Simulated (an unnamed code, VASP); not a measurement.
## ZnS: VASP beside the unnamed code

```
CELL_PARAMETERS angstrom
5.40930 0.00000 0.00000
0.00000 -5.40930 0.00000
0.00000 0.00000 -5.40930
ATOMIC_POSITIONS crystal
Zn 0.00000 0.50000 0.50000
Zn 0.50000 0.00000 0.50000
Zn 0.50000 0.50000 0.00000
Zn 0.00000 0.00000 0.00000
S 0.75000 0.73151 0.75000
S 0.25000 0.25000 0.75000
S 0.25000 0.75000 0.25000
S 0.75000 0.25000 0.25000
```

Alike in both runs: task single point; functional PBE; k mesh 6 × 6 × 6; occupations gaussian, width 0.05 eV; no spin polarisation.

|  | VASP | unnamed code |
| --- | --- | --- |
| version | VASP 6.6.1 | unnamed code |
| potentials or method | VASP PAW PBE potentials, release 64 (Zn, S) | scalar-relativistic, plane waves, PAW |
| plane-wave cutoff (eV) | 520 | 420 |
| valence electrons in the cell | 72 | 72 |

VASP gave:

| Item | Value |
| --- | --- |
| gap on the k mesh at the Fermi level (eV) | 2.08 |
| least direct gap on the mesh (eV) | 2.08 |
| pressure (GPa) | 1.6 |
| traceless stress, the component that is largest in VASP (GPa) | 0.58 |
| rms of the force components (eV/Å) | 0.213 |

Question: What did the unnamed code give for the same quantities?

Answer: gap on the k mesh at the Fermi level (eV): 2.07; least direct gap on the mesh (eV): 2.07; pressure (GPa): 1.5; traceless stress, the component that is largest in VASP (GPa): 0.57; rms of the force components (eV/Å): 0.212.

Atom by atom the forces differ by 0.002 eV/Å (rms over components). The functional is the same, so the differences come from potentials, cutoffs and numerics.

Time and hardware:

- unnamed code: 27 s of wall time on 2 threads of an Arm Neoverse V2, started by `dft run input.yaml --threads 2 --pin off --max-ram 5120MiB --backend cpu --events-out ev --progress --plain --runs-dir out`.

Each run was timed once on a host shared with other jobs, which can slow it. A run may also have computed things that aren't shown. The unnamed code was a development build. These times show the scale of the cost.
